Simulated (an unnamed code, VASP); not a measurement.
One calculation of CsGe3, two programs

```
Cs Ge
1.0
     6.08982    0.00000    0.00000
     0.00000    6.08982    0.00000
     0.00000    0.00000    6.08982
Cs Ge
1 3
Direct
  0.50000 0.50000 0.50000
  0.00000 0.50000 0.50000
  0.50000 0.00000 0.50000
  0.50000 0.50000 0.00000
```

Alike in both runs: functional PBE; k mesh 8 × 8 × 8; occupations gaussian, width 0.1 eV; no spin polarisation.

The unnamed code relaxed the structure, and its values are those at the end. VASP's run is a single point on that final structure, the one shown.

```csv
,VASP,unnamed code
version,VASP 6.6.1,unnamed code
potentials or method,"VASP PAW PBE potentials, release 64 (Cs_sv, Ge_d)","scalar-relativistic, plane waves, PAW"
plane-wave cutoff (eV),520,420
valence electrons in the cell,51,51
```

VASP gave:

* gap on the k mesh at the Fermi level (eV): none
* pressure (GPa): 0.1

Question: Estimate the unnamed code's values.

Answer: gap on the k mesh at the Fermi level (eV): none; pressure (GPa): 0.0.

A gap of «none» marks a metal or a gap that the smearing closes.

Neither program's run includes spin-orbit coupling.

How long it took:

|  | unnamed code | VASP |
| --- | --- | --- |
| wall time | 32 s | not given |
| run on | 1 thread | 1 core |
| processor | Arm Neoverse V1 | Intel Xeon Platinum 8259CL (Skylake/Cascade Lake) |
| launch command | `dft run input.yaml --threads 1 --pin off --max-ram 2048MiB --backend cpu --events-out ev --progress --plain --runs-dir out` | `mpirun -np 1 vasp_std > vasp.out` |

Each run was timed once on a host shared with other jobs, which can slow it. The unnamed code's time covers its whole relaxation, of 2 steps. The unnamed code was a development build. These times show the scale of the cost.
